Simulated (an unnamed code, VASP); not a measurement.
**LuTa2: VASP beside the unnamed code**

```xyz
6
Lattice="0.0000 4.0263 4.0263 4.0263 0.0000 4.0263 4.0263 4.0263 0.0000" Properties=species:S:1:pos:R:3 pbc="T T T"
Lu    4.0263    4.0263    4.0263
Lu    6.0394    6.0394    6.0394
Ta    1.0066    1.0066    1.0066
Ta    1.0066    3.0197    3.0197
Ta    3.0197    1.0066    3.0197
Ta    3.0197    3.0197    1.0066
```

Change from the starting cell: species swapped into the HfFe2 type (Fd-3m, No. 227).

Alike in both runs: functional PBE; k mesh 8 × 8 × 8; occupations gaussian, width 0.1 eV; no spin polarisation.

The unnamed code relaxed the structure, and its values are those at the end. VASP's run is a single point on that final structure, the one shown.

```csv
,VASP,unnamed code
version,VASP 6.6.1,unnamed code
potentials or method,"VASP PAW PBE potentials, release 64 (Lu, Ta_pv)","scalar-relativistic, plane waves, PAW"
plane-wave cutoff (eV),520,420
valence electrons in the cell,94,102
```

```tsv
	VASP	unnamed code	unnamed code less VASP
gap on the k mesh at the Fermi level (eV)	none	none	-
pressure (GPa)	-0.1	0.0	+0.05
```

A gap of «none» marks a metal or a gap that the smearing closes. VASP's potentials hold 94 valence electrons a cell and the unnamed code's 102, so a difference there can come from the potentials and not from the codes.

Spin-orbit coupling is off throughout.

Run times:

- unnamed code: 71 s of wall time on 1 thread of an Arm Neoverse V2, started by `dft run input.yaml --threads 1 --pin off --max-ram 2560MiB --backend cpu --events-out ev --progress --plain --runs-dir out`.

Each run was timed once on a host shared with other jobs, which can slow it. The unnamed code's time covers its whole relaxation, of 4 steps. The unnamed code was a development build.
